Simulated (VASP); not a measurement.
MgO: single point with HSE06+D3(BJ)

System: MgO, a slab with vacuum.

```
CELL_PARAMETERS angstrom
3.29422 0.00000 0.00000
-1.64711 2.85288 0.00000
0.00000 0.00000 28.00000
ATOMIC_POSITIONS crystal
Mg 0.33333 0.66667 0.50000
O 0.66667 0.33333 0.50000
```

```yaml
Program: VASP 6.6.1
Task: single point
Functional: HSE06
Dispersion: D3(BJ)
Potentials_or_basis: VASP PAW PBE potentials, release 64 (Mg, O)
Cutoff: 520 eV
k_mesh: 6 × 6 × 1
Occupations: gaussian, width 0.02 eV
Spin: no spin polarisation
```

```yaml
Band_gap_on_the_k_mesh: 4.77 eV (least direct gap 5.13 eV)
Dispersion_energy_per_atom: -0.084 eV
```

Levels at points of the mesh, in eV from the valence-band top:
| k point | band 1 | band 2 | band 3 | band 4 | band 5 | band 6 | band 7 | band 8 | band 9 |
| --- | --- | --- | --- | --- | --- | --- | --- | --- | --- |
| (0.00, 0.00, 0.00) | -16.80 | -0.96 | -0.36 | -0.36 | 4.77 | 6.05 | 6.34 | 6.71 | 6.80 |
| (0.50, 0.00, 0.00) | -16.36 | -2.47 | -0.62 | -0.11 | 8.98 | 9.30 | 9.80 | 10.55 | 10.94 |

Wall time 6.9 min on 1 thread of Intel Xeon 8481C (shared host), peak memory 0.57 GiB.
